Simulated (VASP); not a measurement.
# Sn3PdO8 (Cmmm) in VASP: single point with PBEsol+U

Aim: the single point of Sn3PdO8 with PBEsol+U.

Program: VASP 6.6.1. These are calculated values, not measurements. Logs are shortened: lines on timing, memory, paths and dates and some standing lists are left out, and cuts for length are marked.

## (1) The cell of the first run

It takes space group Cmmm (No. 65, orthorhombic). The conventional cell has a = 6.700 Å, b = 6.700 Å, c = 6.373 Å, α = 90.00°, β = 90.00°, γ = 90.00°. Within 2.7 Å of Pd (site symmetry mmm) lie 6 O at 2.01 Å. Within 2.7 Å of Sn (site symmetry mmm) lie 6 O at 2.07 Å. Within 2.7 Å of Sn (site symmetry mm2) lie 6 O at 2.06 to 2.08 Å. O (site symmetry m2m) has 1 Pd at 2.01 Å and 2 Sn at 2.06 Å and 1 O at 2.68 Å within 2.7 Å. Within 2.7 Å of O (site symmetry m2m) lie 3 Sn at 2.06 to 2.07 Å and 1 O at 2.57 Å. O (site symmetry m) has 1 Pd at 2.01 Å and 2 Sn at 2.07 to 2.08 Å and 1 O at 2.54 Å within 2.7 Å.

## (2) Single point, PBEsol+U, collinear spin

The input, INCAR:

```
SYSTEM = Sn3PdO8
  PREC = Accurate
  ENCUT = 520
  EDIFF = 1E-6
  ISMEAR = 0
  SIGMA = 0.05
  LREAL = .FALSE.
  LASPH = .TRUE.
  NELM = 150
  ALGO = Normal
  ISIF = 2
  LWAVE = .FALSE.
  LCHARG = .TRUE.
  ISPIN = 2
  MAGMOM = 4 0 0 0 0 0 0 0 0 0 0 0
  LORBIT = 11
  LMAXMIX = 4
  LDAU = .TRUE.
  LDAUTYPE = 2
  LDAUL = 2 -1 -1
  LDAUU = 2 0 0
  LDAUJ = 0 0 0
  LDAUPRINT = 1
  GGA = PS
  LELF = .TRUE.
  LVHAR = .TRUE.
  NBANDS = 66
```

The input, KPOINTS:

```
Automatic mesh
0
G
  4 4 3
  0 0 0
```

The input, POSCAR:

```
Sn3PdO8
1.0
    4.7373500000      0.0000000000      0.0000000000
    0.0000000000      4.7373500000      0.0000000000
    0.0000000000      0.0000000000      6.3728000000
Pd Sn O
1 3 8
Direct
    0.0000000000      0.0000000000      0.0000000000
    0.0000000000      0.0000000000      0.5000000000
    0.5000000000      0.5000000000      0.2463965786
    0.5000000000      0.5000000000      0.7536034214
    0.3002803001      0.3002803001      0.0000000000
    0.3083640033      0.3083640033      0.5000000000
    0.1897046375      0.8102953625      0.2440860549
    0.1897046375      0.8102953625      0.7559139451
    0.6997196999      0.6997196999      0.0000000000
    0.6916359967      0.6916359967      0.5000000000
    0.8102953625      0.1897046375      0.2440860549
    0.8102953625      0.1897046375      0.7559139451
```

Potentials or basis: VASP PAW PBE potentials, release 64 (Pd, Sn_d, O).

Command:

```
> cat potpaw_PBE.64/Pd/POTCAR potpaw_PBE.64/Sn_d/POTCAR potpaw_PBE.64/O/POTCAR > POTCAR
> mpirun -np 1 vasp_std > vasp.out
```

OUTCAR:

```text
SYSTEM = Sn3PdO8
   PREC = Accurate
   ENCUT = 520
   EDIFF = 1E-6
   ISMEAR = 0
   LREAL = .FALSE.
   LASPH = .TRUE.
   NELM = 150
   ISIF = 2
   ISPIN = 2
   LORBIT = 11
   GGA = PS

 ion  position               nearest neighbor table
   1  0.000  0.000  0.000-   7 2.01   8 2.01  11 2.01  12 2.01   5 2.01   9 2.01   2 3.19   2 3.19

   2  0.000  0.000  0.500-   6 2.07  10 2.07   8 2.07   7 2.07  11 2.07  12 2.07   1 3.19   1 3.19
                             4 3.72   3 3.72   3 3.72   4 3.72   3 3.72   4 3.72   3 3.72   4 3.72
   3  0.500  0.500  0.246-   5 2.06   9 2.06   6 2.06  10 2.06   7 2.08  11 2.08   4 3.14   4 3.23
                             2 3.72   2 3.72   2 3.72   2 3.72
   4  0.500  0.500  0.754-   5 2.06   9 2.06   6 2.06  10 2.06   8 2.08  12 2.08   3 3.14   3 3.23
                             2 3.72   2 3.72   2 3.72   2 3.72
   5  0.300  0.300  0.000-   1 2.01   3 2.06   4 2.06
   6  0.308  0.308  0.500-   3 2.06   4 2.06   2 2.07
   7  0.190  0.810  0.244-   1 2.01   2 2.07   3 2.08
   8  0.190  0.810  0.756-   1 2.01   2 2.07   4 2.08
   9  0.700  0.700  0.000-   1 2.01   3 2.06   4 2.06
  10  0.692  0.692  0.500-   3 2.06   4 2.06   2 2.07
  11  0.810  0.190  0.244-   1 2.01   2 2.07   3 2.08
  12  0.810  0.190  0.756-   1 2.01   2 2.07   4 2.08

  LATTYP: Found a simple tetragonal cell.
 ALAT       =     4.7373500000
 C/A-ratio  =     1.3452246509

  Lattice vectors:

 A1 = (   4.7373500000,   0.0000000000,   0.0000000000)
 A2 = (   0.0000000000,   4.7373500000,   0.0000000000)
 A3 = (   0.0000000000,   0.0000000000,   6.3728000000)

Analysis of symmetry for initial positions (statically):
=====================================================================
 Subroutine PRICEL returns:
 Original cell was already a primitive cell.

 Routine SETGRP: Setting up the symmetry group for a
 simple tetragonal supercell.

 Subroutine GETGRP returns: Found  8 space group operations
 (whereof  8 operations were pure point group operations)
 out of a pool of 16 trial point group operations.

The static configuration has the point symmetry D_2h.

Analysis of symmetry for dynamics (positions and initial velocities):
=====================================================================
 Subroutine PRICEL returns:
 Original cell was already a primitive cell.

 Routine SETGRP: Setting up the symmetry group for a
 simple tetragonal supercell.

 Subroutine GETGRP returns: Found  8 space group operations
 (whereof  8 operations were pure point group operations)
 out of a pool of 16 trial point group operations.

The dynamic configuration has the point symmetry D_2h.

Analysis of structural, dynamic, and magnetic symmetry:
=====================================================================
 Subroutine PRICEL returns:
 Original cell was already a primitive cell.

 Routine SETGRP: Setting up the symmetry group for a
 simple tetragonal supercell.

 Subroutine GETGRP returns: Found  8 space group operations
 (whereof  8 operations were pure point group operations)
 out of a pool of 16 trial point group operations.

The overall configuration has the point symmetry D_2h.

 Subroutine INISYM returns: Found  8 space group operations
 (whereof  8 operations are pure point group operations),
 and found     1 'primitive' translations

----------------------------------------------------------------------------------------

                                     Primitive cell

  volume of cell :     143.0215

  direct lattice vectors                    reciprocal lattice vectors
     4.737350000  0.000000000  0.000000000     0.211088478  0.000000000  0.000000000
     0.000000000  4.737350000  0.000000000     0.000000000  0.211088478  0.000000000
[... 144 lines left out ...]
spin component  1

  0.7143  0.0000  0.1705  0.0000 -0.0000
  0.0000  0.7991  0.0000  0.1829  0.0000
  0.1705  0.0000  0.8538  0.0000  0.0000
  0.0000  0.1829  0.0000  0.7991  0.0000
 -0.0000  0.0000  0.0000  0.0000  0.9835

spin component  2

  0.7143  0.0000  0.1705  0.0000 -0.0000
  0.0000  0.7991  0.0000  0.1828  0.0000
  0.1705  0.0000  0.8538  0.0000  0.0000
  0.0000  0.1828  0.0000  0.7991  0.0000
 -0.0000  0.0000  0.0000  0.0000  0.9835

 occupancies and eigenvectors

  o =  0.5998  v =  0.0000  0.0000  0.0000  0.0000  0.0000 -0.8303  0.0000  0.5574  0.0000 -0.0000      0.0000  0.0000  0.0000  0.0000  0.0000  0.0000  0.0000  0.0000  0.0000  0.0000
  o =  0.5998  v = -0.8303  0.0000  0.5574  0.0000 -0.0000  0.0000  0.0000  0.0000  0.0000  0.0000      0.0000  0.0000  0.0000  0.0000  0.0000  0.0000  0.0000  0.0000  0.0000  0.0000
  o =  0.6162  v =  0.0000  0.7071  0.0000 -0.7071 -0.0000  0.0000  0.0000  0.0000  0.0000  0.0000      0.0000  0.0000  0.0000  0.0000  0.0000  0.0000  0.0000  0.0000  0.0000  0.0000
  o =  0.6162  v =  0.0000  0.0000  0.0000  0.0000  0.0000  0.0000  0.7071  0.0000 -0.7071 -0.0000      0.0000  0.0000  0.0000  0.0000  0.0000  0.0000  0.0000  0.0000  0.0000  0.0000
  o =  0.9682  v =  0.0000  0.0000  0.0000  0.0000  0.0000 -0.5574  0.0000 -0.8303  0.0000  0.0000      0.0000  0.0000  0.0000  0.0000  0.0000  0.0000  0.0000  0.0000  0.0000  0.0000
  o =  0.9683  v = -0.5574  0.0000 -0.8303  0.0000  0.0000  0.0000  0.0000  0.0000  0.0000  0.0000      0.0000  0.0000  0.0000  0.0000  0.0000  0.0000  0.0000  0.0000  0.0000  0.0000
  o =  0.9819  v =  0.0000 -0.7071  0.0000 -0.7071  0.0000  0.0000  0.0000  0.0000  0.0000  0.0000      0.0000  0.0000  0.0000  0.0000  0.0000  0.0000  0.0000  0.0000  0.0000  0.0000
  o =  0.9819  v =  0.0000  0.0000  0.0000  0.0000  0.0000  0.0000 -0.7071  0.0000 -0.7071  0.0000      0.0000  0.0000  0.0000  0.0000  0.0000  0.0000  0.0000  0.0000  0.0000  0.0000
  o =  0.9835  v =  0.0000  0.0000  0.0000  0.0000  1.0000  0.0000  0.0000  0.0000  0.0000  0.0000      0.0000  0.0000  0.0000  0.0000  0.0000  0.0000  0.0000  0.0000  0.0000  0.0000
  o =  0.9835  v =  0.0000  0.0000  0.0000  0.0000  0.0000  0.0000  0.0000  0.0000  0.0000  1.0000      0.0000  0.0000  0.0000  0.0000  0.0000  0.0000  0.0000  0.0000  0.0000  0.0000

 number of electron      99.9999995 magnetization      -0.0003501

 Free energy of the ion-electron system (eV)
  ---------------------------------------------------
  ext. energy  EPLUGINS =         0.00000000
  ---------------------------------------------------
  free energy    TOTEN  =       -75.67809693 eV

  energy without entropy =      -75.67809693  energy(sigma->0) =      -75.67809693

 E-fermi :   5.7903     XC(G=0): -11.5113

 val. band max:        5.5706370057   @ k =   0.5000   0.5000   0.3333
 cond. band min:       6.1637241892   @ k =   0.5000   0.5000   0.0000
 fundamental gap:      0.5930871835
 Fermi energy:         5.7902811745

 spin component 1

 k-point     1 :       0.0000    0.0000    0.0000
  band No.  band energies     occupation
      1     -15.5171      1.00000
      2     -15.4444      1.00000
      3     -15.0138      1.00000
      4     -14.9168      1.00000
      5     -14.8481      1.00000
      6     -14.6456      1.00000
[... 899 lines left out ...]
     61      15.7210      0.00000
     62      15.8297      0.00000
 Fermi energy:         5.7902811745

 spin component 2

 k-point     1 :       0.0000    0.0000    0.0000
  band No.  band energies     occupation
      1     -15.5172      1.00000
      2     -15.4444      1.00000
      3     -15.0138      1.00000
      4     -14.9169      1.00000
      5     -14.8481      1.00000
      6     -14.6456      1.00000
[... 899 lines left out ...]
     61      15.7210      0.00000
     62      15.8296      0.00000
 [bands above 62 left out]

------------------------ aborting loop because EDIFF is reached ----------------------------------------

  FORCE on cell =-STRESS in cart. coord.  units (eV):
  Direction    XX          YY          ZZ          XY          YZ          ZX
  --------------------------------------------------------------------------------------
  -------------------------------------------------------------------------------------
  Total       -2.6356415     -2.6356415     -1.3553893     -0.8923755      0.0000000      0.0000000
  in kB      -29.5253929    -29.5253929    -15.1835531     -9.9967073      0.0000000      0.0000000
  external PRESSURE =     -24.7447796 kB  Pullay stress =       0.0000000 kB

 VOLUME and BASIS-vectors are now :
 -----------------------------------------------------------------------------
  energy-cutoff  :      520.00
  volume of cell :      143.02
      direct lattice vectors                 reciprocal lattice vectors
     4.737350000  0.000000000  0.000000000     0.211088478  0.000000000  0.000000000
     0.000000000  4.737350000  0.000000000     0.000000000  0.211088478  0.000000000
     0.000000000  0.000000000  6.372800000     0.000000000  0.000000000  0.156916897

 POSITION                                       TOTAL-FORCE (eV/Angst)
 -----------------------------------------------------------------------------------
      0.00000      0.00000      0.00000        -0.000000     -0.000000      0.000000
      0.00000      0.00000      3.18640        -0.000000     -0.000000      0.000000
      2.36868      2.36868      1.57024        -0.000000     -0.000000      0.004528
      2.36868      2.36868      4.80256        -0.000000     -0.000000     -0.004528
      1.42253      1.42253      0.00000        -0.159140     -0.159140      0.000000
      1.46083      1.46083      3.18640        -0.006147     -0.006147      0.000000
      0.89870      3.83865      1.55551        -0.079229      0.079229     -0.162069
      0.89870      3.83865      4.81729        -0.079229      0.079229      0.162069
      3.31482      3.31482      0.00000         0.159140      0.159140      0.000000
      3.27652      3.27652      3.18640         0.006147      0.006147      0.000000
      3.83865      0.89870      1.55551         0.079229     -0.079229     -0.162069
      3.83865      0.89870      4.81729         0.079229     -0.079229      0.162069
 -----------------------------------------------------------------------------------
    total drift:                                0.000000      0.000000      0.000000

  FREE ENERGIE OF THE ION-ELECTRON SYSTEM (eV)
  ---------------------------------------------------
  free  energy   TOTEN  =       -75.6780969257 eV

  energy  without entropy=      -75.6780969257  energy(sigma->0) =      -75.67809693

 total charge

# of ion       s       p       d       tot
------------------------------------------
    1        0.475   0.810   8.250   9.535
    2        0.900   1.079  10.366  12.345
    3        0.892   1.085  10.363  12.340
    4        0.892   1.085  10.363  12.340
    5        1.554   3.435   0.000   4.989
    6        1.559   3.478   0.000   5.037
    7        1.558   3.432   0.000   4.989
    8        1.558   3.432   0.000   4.989
    9        1.554   3.435   0.000   4.989
   10        1.559   3.478   0.000   5.037
   11        1.558   3.432   0.000   4.989
   12        1.558   3.432   0.000   4.989
--------------------------------------------------
tot         15.616  31.612  39.341  86.570

 magnetization (x)

# of ion       s       p       d       tot
------------------------------------------
    1       -0.000   0.000  -0.000  -0.000
    2       -0.000  -0.000  -0.000  -0.000
    3       -0.000   0.000   0.000   0.000
    4       -0.000   0.000   0.000   0.000
    5        0.000  -0.000   0.000  -0.000
    6       -0.000   0.000   0.000   0.000
    7        0.000   0.000   0.000   0.000
    8        0.000   0.000   0.000   0.000
    9        0.000  -0.000   0.000  -0.000
   10       -0.000   0.000   0.000   0.000
   11        0.000   0.000   0.000   0.000
   12        0.000   0.000   0.000   0.000
--------------------------------------------------
tot         -0.000   0.000  -0.000   0.000
```

Wall time 4.2 min (1 thread of Intel Xeon 8481C, shared host); peak memory 0.4 GiB.

What came out:

| Quantity | Value |
| --- | --- |
| Free energy | -75.6781 eV |
| Pressure | -2.5 GPa |
| Largest force | 0.225 eV/Å |
| Band gap on the k mesh | 0.59 eV (least direct gap 0.61 eV) |
| Net moment | 0.00 μB per cell |
| Valence electrons inside the program's atomic spheres | Pd 9.54; Sn 12.35, 12.34 (each value once); O 4.99, 5.04 (each value once) |

Forces on the atoms (eV/Å):
```
Pd   0.000  0.000  0.000
Sn   0.000  0.000  0.000
Sn   0.000  0.000  0.005
Sn   0.000  0.000 -0.005
O   -0.159 -0.159  0.000
O   -0.006 -0.006  0.000
O   -0.079  0.079 -0.162
O   -0.079  0.079  0.162
O    0.159  0.159  0.000
O    0.006  0.006  0.000
O    0.079 -0.079 -0.162
O    0.079 -0.079  0.162
```

Stress tensor (GPa, compression positive):
```
-2.95 -1.00  0.00
-1.00 -2.95  0.00
 0.00  0.00 -1.52
```

Eigenvalues of the final occupation matrices:
```tsv
site	spin	trace	eigenvalues
site 1 d	1	4.15	0.60 0.62 0.97 0.98 0.98
site 1 d	2	4.15	0.60 0.62 0.97 0.98 0.98
```

Caveat: the PAW data sets were made with another functional, which shifts forces and pressure a little; spin-orbit coupling is left out, which moves the levels of the heavy elements. A k mesh can miss the band edges.
